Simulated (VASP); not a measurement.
Set up this calculation in VASP 6.6.1, as the native input.

* Task: single point
* Functional: PBEsol
* Potentials or basis: VASP PAW PBE potentials, release 64 (S)
* Cutoff: 500 eV
* k mesh: 3 × 3 × 4
* Occupations: gaussian, width 0.02 eV
* Spin: no spin polarisation
* Dipole correction: no
* Further INCAR settings: ALGO = Normal; EDIFF = 1e-06; NBANDS = 37

The structure of S lies in POSCAR:

```
S
1.0
    7.5728538101      0.0000000000      0.0000000000
   -3.7864269051      6.5582837787      0.0000000000
    0.0000000000      0.0000000000      4.3643693918
S
9
Direct
    0.1125252279      0.1125252279      0.5000000000
    0.4490326723      0.6752147595      0.7639903317
    0.6752147595      0.4490326723      0.2360096683
    0.8874747721      0.0000000000      0.1666666667
    0.2261820872      0.5509673277      0.0973236650
    0.3247852405      0.7738179128      0.4306569983
    0.5509673277      0.2261820872      0.9026763350
    0.7738179128      0.3247852405      0.5693430017
    0.0000000000      0.8874747721      0.8333333333
```

One way to write it, as run:

INCAR

```
ALGO = Normal
EDIFF = 1E-6
ENCUT = 500
GGA = PS
GGA_COMPAT = False
ISIF = 2
ISMEAR = 0
LASPH = True
LCHARG = False
LREAL = False
LWAVE = False
NBANDS = 37
NELM = 120
PREC = Accurate
SIGMA = 0.02
```

KPOINTS

```
k-points
0
Gamma
  3 3 4
```

Potentials or basis: VASP PAW PBE potentials, release 64 (S).

Launch:

```console
$ cat potpaw_PBE.64/S/POTCAR > POTCAR
$ mpirun -np 1 vasp_std > vasp.out
```

Results of the run:

```yaml
Pressure: -0.4 GPa
Largest_force: 0.074 eV/Å
Band_gap_on_the_k_mesh: 1.95 eV (least direct gap 2.12 eV)
```

Caveat: the PAW data sets were made with another functional, which shifts forces and pressure a little.

Wall time 61 s on 1 thread of Intel Xeon 8481C, with other jobs on the host, peak memory 0.31 GiB.
